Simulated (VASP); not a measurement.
Here is a VASP 6.6.1 calculation.

The input INCAR:

```
SYSTEM = Cr
PREC = Accurate
ENCUT = 520
EDIFF = 1E-6
ISMEAR = -1
SIGMA = 0.05
LREAL = .FALSE.
LASPH = .TRUE.
NELM = 100
ALGO = Normal
ISIF = 2
LWAVE = .FALSE.
LCHARG = .FALSE.
GGA = PE
NBANDS = 19
```

Contents of KPOINTS:

```
regular mesh
0
G
  11 11 11
  0 0 0
```

POSCAR

```
Cr
1.0
    2.6609679324      0.0000000000      0.0000000000
    0.0000000000      2.6609679324      0.0000000000
    0.0000000000      0.0000000000      2.6609679324
Cr
2
Direct
    0.0000000000      0.0000000000      0.0000000000
    0.5000000000      0.5000000000      0.5000000000
```

Potentials or basis: VASP PAW PBE potentials, release 64 (Cr_pv).

The run is started by

```bash
$ cat potpaw_PBE.64/Cr_pv/POTCAR > POTCAR
$ mpirun -np 1 vasp_std > vasp.out
```

Q: Estimate the band gap on the k mesh.

A: Zero (bands 12 and 13 overlap by 1.71 eV).

Q: What does it give for the pressure?

A: 80.5 GPa.

Caveat: the cell stands under pressure; the run has no spin polarisation. Spin polarisation is off, so any magnetic state and its effect on volume and gap are missing.

Timing: the PBE single point behind this (2 atoms in its input) took 18 s of wall time on one MPI rank of Intel Xeon Platinum 8259CL (Skylake/Cascade Lake). The host was shared with other jobs.
